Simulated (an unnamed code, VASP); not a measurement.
## One calculation of Ge, two programs

File INCAR:

```
ALGO = Normal
EDIFF = 1E-6
ENCUT = 520
GGA = PS
ISIF = 2
ISMEAR = 0
LASPH = T
LCHARG = T
LELF = T
LREAL = F
LVHAR = T
LWAVE = F
NBANDS = 36
NELM = 80
PREC = Accurate
SIGMA = 0.15
```

File KPOINTS:

```
k-points
0
Gamma
  12 12 8
```

File POSCAR:

```
Ge
1.0
    3.9489349877      0.0000000000      0.0000000000
   -1.9744674938      3.4198780172      0.0000000000
    0.0000000000      0.0000000000      5.9993688303
Ge
4
Direct
    0.0000000000      0.0000000000      0.0711500000
    0.0000000000      0.0000000000      0.5711500000
    0.3333333333      0.6666666667      0.8211500000
    0.6666666667      0.3333333333      0.3211500000
```

Input for the unnamed code:

```yaml
crystal:
  lattice:
    - [3.9489349877, 0.0, 0.0]
    - [-1.9744674938, 3.4198780172, 0.0]
    - [0.0, 0.0, 5.9993688303]
  atoms:
    - { symbol: Ge, position: [0.0, 0.0, 0.07115] }
    - { symbol: Ge, position: [0.0, 0.0, 0.57115] }
    - { symbol: Ge, position: [0.3333333333, 0.6666666667, 0.82115] }
    - { symbol: Ge, position: [0.6666666667, 0.3333333333, 0.32115] }
basis:
  ecutwfc: 420
kpoints:
  mp_grid: { grid: [12, 12, 8] }
hamiltonian:
  xc: pbesol
scf:
  occupations: { method: gaussian, width: 0.15 }
output:
  forces: true
  stress: true
  eigenvalues: true
```

Change from the starting cell: strain +0.040 along x and y, -0.040 along z, atoms carried along.

Alike in both runs: task single point; functional PBEsol; k mesh 12 × 12 × 8; occupations gaussian, width 0.15 eV; no spin polarisation.

|  | VASP | unnamed code |
| --- | --- | --- |
| version | VASP 6.6.1 | unnamed code |
| potentials or method | VASP PAW PBE potentials, release 64 (Ge_d) | scalar-relativistic, plane waves, PAW |
| plane-wave cutoff (eV) | 520 | 420 |
| valence electrons in the cell | 56 | 56 |

|  | VASP | unnamed code | unnamed code less VASP |
| --- | --- | --- | --- |
| gap on the k mesh at the Fermi level (eV) | none | none | - |
| pressure (GPa) | -1.4 | -1.5 | -0.11 |
| traceless stress, the component that is largest in VASP (GPa) | 1.91 | 1.90 | -0.007 |

VASP's potentials were made for PBE, not for PBEsol. A gap of «none» marks a metal or a gap that the smearing closes.

Run times:

- unnamed code: 4.3 s of wall time on 2 threads of an Intel Xeon Platinum 8488C (Sapphire Rapids), started by `dft run input.yaml --threads 2 --pin off --max-ram 5120MiB --backend cpu --events-out ev --progress --plain --runs-dir out`.

Each time is that of a single run on a host shared with other jobs, which can slow it. A time includes anything else that the run computed. The unnamed code was a development build.
